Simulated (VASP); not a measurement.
# In2Ni3S2 (R-3m) in VASP: a series of runs

Runs on In2Ni3S2. Level: LDA. Tasks: single point.

Everything below comes from runs of VASP 6.6.1. Logs are shortened: lines on timing, memory, paths and dates and some standing lists are left out, and cuts for length are marked.

## (1) The cell of the first run

It takes space group R-3m (No. 166, trigonal). Conventional cell: a = 5.378 Å, b = 5.378 Å, c = 13.482 Å, α = 90.00°, β = 90.00°, γ = 120.00°. In (site symmetry -3m) has 6 Ni at 2.69 Å and 8 S at 3.01 to 3.44 Å within 3.5 Å. In (site symmetry -3m) has 6 Ni at 2.73 Å and 8 S at 3.20 to 3.73 Å and 6 In at 3.83 Å within 3.9 Å. Within 2.8 Å of Ni (site symmetry 2/m) lie 2 S at 2.15 Å and 4 Ni at 2.69 Å and 4 In at 2.69 to 2.73 Å. Within 2.8 Å of S (site symmetry 3m) lie 3 Ni at 2.15 Å.

## (2) Single point, LDA

The input, INCAR:

```
SYSTEM = In2Ni3S2
  ALGO = Normal
  EDIFF = 1E-6
  ENCUT = 520
  GGA = CA
  ISIF = 2
  ISMEAR = 0
  LASPH = .True.
  LCHARG = .False.
  LREAL = .False.
  LWAVE = .False.
  NBANDS = 43
  NELM = 60
  PREC = Accurate
  SIGMA = 0.1
```

The input, KPOINTS:

```
k-points
0
Gamma
  6 6 6
  0 0 0
```

The input, POSCAR:

```
In2Ni3S2
1.0
    2.6888421947      1.5524037649      4.4940345138
   -2.6888421947      1.5524037649      4.4940345138
    0.0000000000     -3.1048075299      4.4940345138
In Ni S
2 3 2
Direct
    0.5000000000      0.5000000000      0.5000000000
    0.0000000000      0.0000000000      0.0000000000
    0.5000000000      0.0000000000      0.0000000000
    0.0000000000      0.5000000000      0.0000000000
    0.0000000000      0.0000000000      0.5000000000
    0.7230808100      0.7230808100      0.7230808100
    0.2769191900      0.2769191900      0.2769191900
```

Potentials or basis: VASP PAW LDA potentials, release 64 (In_d, Ni, S).

Started as:

```
$ cat potpaw_LDA.64/In_d/POTCAR potpaw_LDA.64/Ni/POTCAR potpaw_LDA.64/S/POTCAR > POTCAR
$ mpirun -np 1 vasp_std > vasp.out
```

OUTCAR:

```text
SYSTEM = In2Ni3S2
   EDIFF = 1E-6
   ENCUT = 520
   GGA = CA
   ISIF = 2
   ISMEAR = 0
   LASPH = .True.
   LREAL = .False.
   NELM = 60
   PREC = Accurate

 ion  position               nearest neighbor table
   1  0.500  0.500  0.500-   5 2.69   5 2.69   3 2.69   3 2.69   4 2.69   4 2.69   6 3.01   7 3.01
                             2 3.83   2 3.83   2 3.83   2 3.83   2 3.83   2 3.83
   2  0.000  0.000  0.000-   3 2.73   4 2.73   4 2.73   3 2.73   5 2.73   5 2.73   6 3.20   7 3.20
                             6 3.20   7 3.20   6 3.20   7 3.20   1 3.83   1 3.83   1 3.83   1 3.83
   3  0.500  0.000  0.000-   6 2.15   7 2.15   4 2.69   4 2.69   1 2.69   1 2.69   5 2.69   5 2.69
                             2 2.73   2 2.73
   4  0.000  0.500  0.000-   6 2.15   7 2.15   3 2.69   3 2.69   1 2.69   5 2.69   1 2.69   5 2.69
                             2 2.73   2 2.73
   5  0.000  0.000  0.500-   6 2.15   7 2.15   1 2.69   1 2.69   3 2.69   4 2.69   4 2.69   3 2.69
                             2 2.73   2 2.73
   6  0.723  0.723  0.723-   5 2.15   4 2.15   3 2.15   1 3.01   2 3.20   2 3.20   2 3.20
   7  0.277  0.277  0.277-   5 2.15   4 2.15   3 2.15   1 3.01   2 3.20   2 3.20   2 3.20

  LATTYP: Found a trigonal (rhomboedric) cell.
 ALAT       =     5.4622500866
 COS(alpha) =     0.5153619991

  Lattice vectors:

 A1 = (   2.6888421947,   1.5524037649,   4.4940345138)
 A2 = (  -2.6888421947,   1.5524037649,   4.4940345138)
 A3 = (   0.0000000000,  -3.1048075299,   4.4940345138)

Analysis of symmetry for initial positions (statically):
=====================================================================
 Subroutine PRICEL returns:
 Original cell was already a primitive cell.

 Routine SETGRP: Setting up the symmetry group for a
 trigonal (rhombohedral) supercell.

 Subroutine GETGRP returns: Found 12 space group operations
 (whereof 12 operations were pure point group operations)
 out of a pool of 12 trial point group operations.

The static configuration has the point symmetry D_3d.

Analysis of symmetry for dynamics (positions and initial velocities):
=====================================================================
 Subroutine PRICEL returns:
 Original cell was already a primitive cell.

 Routine SETGRP: Setting up the symmetry group for a
 trigonal (rhombohedral) supercell.

 Subroutine GETGRP returns: Found 12 space group operations
 (whereof 12 operations were pure point group operations)
 out of a pool of 12 trial point group operations.

The dynamic configuration has the point symmetry D_3d.
[... 114 lines left out ...]
   NFREE  =      0    steps in history (QN), initial steepest desc. (CG)
   ISIF   =      2    stress and relaxation
   ISYM   =      2    0-nonsym 1-usesym 2-fastsym
   POTIM  = 0.5000    time-step for ionic-motion
   TEBEG  =    0.0;   TEEND  =   0.0 temperature during run
   PSTRESS=    0.0 pullay stress
   NELECT =      68.0000    total number of electrons
   NUPDOWN=      -1.0000    fix difference up-down
   EMIN   =  10.00;   EMAX   =-10.00  energy-range for DOS
   EFERMI =   0.00;   METHOD = LEGACY
   ISMEAR =     0;   SIGMA  =   0.10  broadening in eV -4-tet -1-fermi 0-gaus
   EFERMI_NEDOS =   21; number of points for ismear=-14 and -15
   IALGO  =     38    algorithm
   IMIX   =      4    mixing-type and parameters
     AMIX     =   0.40;   BMIX     =  1.00
     AMIX_MAG =   1.60;   BMIX_MAG =  1.00
  volume/ion in A,a.u.               =      16.08       108.51
  Fermi-wavevector in a.u.,A,eV,Ry     =   1.383965  2.615315 26.060060  1.915360
  Thomas-Fermi vector in A             =   2.508514
   LORBIT       =      0    0 simple, 1 ext, 2 COOP (PROOUT), +10 PAW based schemes
   GGA     = CA    functional components
   LHFCALC =     F    Hartree Fock is set to
   AEXX    =    0.0000 exact exchange contribution
   IVDW    =     0    specifies the selected vdW correction
   LEPSILON=     F    determine dielectric tensor
   LRPA    =     F    only Hartree local field effects (RPA)
 non-spin polarized calculation
 Gauss-broadening in eV      SIGMA  =   0.10
  energy-cutoff  :      520.00
  volume of cell :      112.55
 maximum number of plane-waves:      3046
 NGX is ok and might be reduce to    42
   NGX = 21   NGY = 21   NGZ = 21

 number of electron      67.9999989 magnetization

 Free energy of the ion-electron system (eV)
  ---------------------------------------------------
  ext. energy  EPLUGINS =         0.00000000
  ---------------------------------------------------
  free energy    TOTEN  =       -38.98898069 eV

  energy without entropy =      -38.96678291  energy(sigma->0) =      -38.97788180

 E-fermi :   8.2577     XC(G=0): -11.6951

 val. band max:        8.2341373085   @ k =   0.1667   0.1667   0.1667
 cond. band min:       8.2798399351   @ k =  -0.3333   0.3333   0.1667
 fundamental gap:      0.0457026266
 Fermi energy:         8.2576835515

 k-point     1 :       0.0000    0.0000    0.0000
  band No.  band energies     occupation
      1      -6.4809      2.00000
      2      -6.2728      2.00000
      3      -6.2728      2.00000
      4      -6.2544      2.00000
      5      -6.2544      2.00000
      6      -6.2218      2.00000
[... 1093 lines left out ...]
     42      13.6194      0.00000
     43      13.9953      0.00000

 [... further k-points ...]

------------------------ aborting loop because EDIFF is reached ----------------------------------------

  FORCE on cell =-STRESS in cart. coord.  units (eV):
  Direction    XX          YY          ZZ          XY          YZ          ZX
  --------------------------------------------------------------------------------------
  -------------------------------------------------------------------------------------
  Total       -3.9429548     -3.9429548     -4.0474870      0.0000000      0.0000000     -0.0000000
  in kB      -56.1273738    -56.1273738    -57.6153743      0.0000000      0.0000000     -0.0000000
  external PRESSURE =     -56.6233739 kB  Pullay stress =       0.0000000 kB

 VOLUME and BASIS-vectors are now :
 -----------------------------------------------------------------------------
  energy-cutoff  :      520.00
  volume of cell :      112.55
      direct lattice vectors                 reciprocal lattice vectors
     2.688842195  1.552403765  4.494034514     0.185953642  0.107360386  0.074172402
    -2.688842195  1.552403765  4.494034514    -0.185953642  0.107360386  0.074172402
     0.000000000 -3.104807530  4.494034514     0.000000000 -0.214720771  0.074172402

 POSITION                                       TOTAL-FORCE (eV/Angst)
 -----------------------------------------------------------------------------------
      0.00000     -0.00000      6.74105        -0.000000      0.000000     -0.000000
      0.00000      0.00000      0.00000        -0.000000     -0.000000      0.000000
      1.34442      0.77620      2.24702         0.000000      0.000000      0.000000
     -1.34442      0.77620      2.24702         0.000000     -0.000000     -0.000000
      0.00000     -1.55240      2.24702        -0.000000      0.000000      0.000000
      0.00000     -0.00000      9.74865        -0.000000     -0.000000      0.304965
      0.00000     -0.00000      3.73345        -0.000000      0.000000     -0.304965
 -----------------------------------------------------------------------------------
    total drift:                               -0.000000      0.000000     -0.000000

  FREE ENERGIE OF THE ION-ELECTRON SYSTEM (eV)
  ---------------------------------------------------
  free  energy   TOTEN  =       -38.9889806920 eV

  energy  without entropy=      -38.9667829094  energy(sigma->0) =      -38.97788180
```

OSZICAR:

```text
N       E                     dE             d eps       ncg     rms          rms(c)
DAV:   1     0.637296892201E+03    0.63730E+03   -0.30569E+04  2760   0.211E+03
DAV:   2     0.464889260851E+02   -0.59081E+03   -0.57140E+03  2752   0.487E+02
DAV:   3    -0.363209230901E+02   -0.82810E+02   -0.79920E+02  2976   0.199E+02
DAV:   4    -0.419976530236E+02   -0.56767E+01   -0.55821E+01  3330   0.498E+01
DAV:   5    -0.422458088034E+02   -0.24816E+00   -0.24779E+00  3857   0.104E+01    0.219E+01
DAV:   6    -0.457520263997E+02   -0.35062E+01   -0.47556E+01  3377   0.905E+01    0.254E+01
DAV:   7    -0.390058449348E+02    0.67462E+01   -0.18890E+01  3294   0.723E+01    0.701E+00
DAV:   8    -0.390921063231E+02   -0.86261E-01   -0.29571E+00  3971   0.126E+01    0.361E+00
DAV:   9    -0.389905460912E+02    0.10156E+00   -0.53124E-01  3237   0.897E+00    0.137E+00
DAV:  10    -0.389916658922E+02   -0.11198E-02   -0.39856E-02  3211   0.161E+00    0.132E+00
DAV:  11    -0.389901506678E+02    0.15152E-02   -0.36161E-03  4496   0.516E-01    0.951E-01
DAV:  12    -0.389890906455E+02    0.10600E-02   -0.26264E-03  3824   0.423E-01    0.185E-01
DAV:  13    -0.389889685851E+02    0.12206E-03   -0.10212E-03  3692   0.252E-01    0.186E-01
DAV:  14    -0.389889791357E+02   -0.10551E-04   -0.11797E-04  2923   0.684E-02    0.168E-01
DAV:  15    -0.389889739764E+02    0.51593E-05   -0.10090E-05  3550   0.334E-02    0.159E-01
DAV:  16    -0.389889773107E+02   -0.33344E-05   -0.41312E-05  3782   0.312E-02    0.119E-01
DAV:  17    -0.389889815576E+02   -0.42469E-05   -0.12571E-05  3149   0.192E-02    0.104E-01
DAV:  18    -0.389889806920E+02    0.86563E-06   -0.73858E-07  1563   0.662E-03
   1 F= -.38988981E+02 E0= -.38977882E+02  d E =-.221978E-01
```

stdout:

```text
POSCAR found type information on POSCAR InNiS
 POSCAR found :  3 types and       7 ions
 scaLAPACK will be used
 LDA part: xc-table for (Slater(with rela. corr.)+CA(PZ))
 , standard interpolation
 POSCAR, INCAR and KPOINTS ok, starting setup
 FFT: planning ... GRIDC
 FFT: planning ... GRID_SOFT
 FFT: planning ... GRID
 WAVECAR not read
 entering main loop
```

Run time: 6.7 min. Hardware: 1 thread of Intel Xeon 8259CL, shared host; peak memory 0.3 GiB.

Results:

```
Free energy            : -38.9890 eV
Pressure               : -5.7 GPa
Largest force          : 0.305 eV/Å
Band gap on the k mesh : zero (bands 34 and 35 overlap by 0.32 eV)
```

Forces on the atoms (eV/Å):
```
In   0.000  0.000  0.000
In   0.000  0.000  0.000
Ni   0.000  0.000  0.000
Ni   0.000  0.000  0.000
Ni   0.000  0.000  0.000
S    0.000  0.000  0.305
S    0.000  0.000 -0.305
```

Levels at points of the mesh, in eV from the Fermi level:
```
           k point  band 30  band 31  band 32  band 33  band 34  band 35  band 36  band 37  band 38  band 39
(0.00, 0.00, 0.00)    -1.55    -1.50    -1.31    -1.31    -0.71    -0.27    -0.27     0.47     0.52     3.88
(0.50, 0.00, 0.00)    -1.45    -1.37    -1.21    -0.26    -0.22     0.86     0.91     1.93     2.77     3.04
(0.50, 0.50, 0.00)    -1.41    -1.24    -1.03    -0.95    -0.65     0.97     1.21     2.67     3.15     4.21
(0.50, 0.50, 0.50)    -1.33    -1.33    -0.71    -0.10    -0.10     0.54     0.54     2.00     3.61     3.88
```

Caveat: the cell stands under tension; spin-orbit coupling is left out, which moves the levels of the heavy elements; the run has no spin polarisation.

## (3) Single point, LDA

This run uses another cell than the first one, of 15.12 Å³/atom.

The input, INCAR:

```
SYSTEM = In2Ni3S2
ALGO = Normal
EDIFF = 1E-6
ENCUT = 520
ISIF = 2
ISMEAR = 0
LASPH = .True.
LCHARG = .False.
LREAL = .False.
LWAVE = .False.
NBANDS = 43
NELM = 80
PREC = Accurate
SIGMA = 0.1
```

The input, KPOINTS:

```
k-points
0
Gamma
  9 9 9
  0 0 0
```

The input, POSCAR:

```
In2Ni3S2
1.0
    2.6313542861      1.5192131054      4.4117294745
   -2.6313542861      1.5192131054      4.4117294745
    0.0000000000     -3.0384262109      4.4117294745
In Ni S
2 3 2
Direct
    0.5000000000      0.5000000000      0.5000000000
    0.0000000000      0.0000000000      0.0000000000
    0.5000000000      0.0000000000      0.0000000000
    0.0000000000      0.5000000000      0.0000000000
    0.0000000000      0.0000000000      0.5000000000
    0.7208985192      0.7208985192      0.7208985192
    0.2791014808      0.2791014808      0.2791014808
```

Potentials or basis: VASP PAW LDA potentials, release 64 (In_d, Ni, S).

Started as:

```
$ cat potpaw_LDA.64/In_d/POTCAR potpaw_LDA.64/Ni/POTCAR potpaw_LDA.64/S/POTCAR > POTCAR
$ mpirun -np 1 vasp_std > vasp.out
```

It took 18 min on 1 thread of Intel Xeon 8259CL, shared host; peak memory 0.44 GiB.

The run converged. Its results:

- Free energy: -39.1141 eV
- Pressure: 0.1 GPa
- Largest force: 0.006 eV/Å
- Band gap on the k mesh: zero (bands 34 and 35 overlap by 0.43 eV)

Forces on the atoms (eV/Å):
```
In   0.000  0.000  0.000
In   0.000  0.000  0.000
Ni   0.000  0.000  0.000
Ni   0.000  0.000  0.000
Ni   0.000  0.000  0.000
S    0.000  0.000 -0.006
S    0.000  0.000  0.006
```

Levels at points of the mesh, in eV from the Fermi level:
```tsv
k point	band 32	band 33	band 34	band 35	band 36	band 37
(0.00, 0.00, 0.00)	-1.39	-1.39	-0.73	-0.33	-0.33	0.61
```

Caveat: spin-orbit coupling is left out, which moves the levels of the heavy elements; the run has no spin polarisation.
